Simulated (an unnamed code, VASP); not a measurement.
# Two plane-wave programs on LiB11

```xyz
12
Lattice="2.4124 1.3928 4.3376 -2.4124 1.3928 4.3376 0.0000 -2.7857 4.3376" Properties=species:S:1:pos:R:3 pbc="T T T"
Li    0.0000    0.0000    6.9830
B     0.0000   -1.0002    9.6911
B    -0.8662    0.5001    9.6911
B     0.8662    0.5001    9.6911
B     0.9559   -0.5519   11.1127
B    -0.9559   -0.5519   11.1127
B     0.0000    1.1038   11.1127
B     0.0000    0.0000   12.5963
B     0.0000    0.0000    2.8894
B    -0.9190    0.5306    4.3242
B     0.9190    0.5306    4.3242
B     0.0000   -1.0611    4.3242
```

Alike in both runs: task single point; functional LDA; k mesh 6 × 6 × 6; occupations gaussian, width 0.1 eV; no spin polarisation.

```csv
,VASP,unnamed code
version,VASP 6.6.1,unnamed code
potentials or method,"VASP PAW LDA potentials, release 64 (Li_sv, B), cutoff 520 eV","plane waves, PAW"
valence electrons in the cell,36,36
```

The unnamed code gave:

```
gap on the k mesh at the Fermi level (eV) : none
rms of the force components (eV/Å)        : 0.085
```

Problem. Which values does VASP return?

Solution. gap on the k mesh at the Fermi level (eV): none; rms of the force components (eV/Å): 0.080.

LDA's correlation is that of Perdew and Zunger in VASP and of Perdew and Wang (1992) in the unnamed code. Atom by atom the forces differ by 0.007 eV/Å (rms over components). A gap of «none» marks a metal or a gap that the smearing closes.

Noted on VASP's run: the cutoff is under 1.25 times that of the potentials, so the pressure is a little rough.
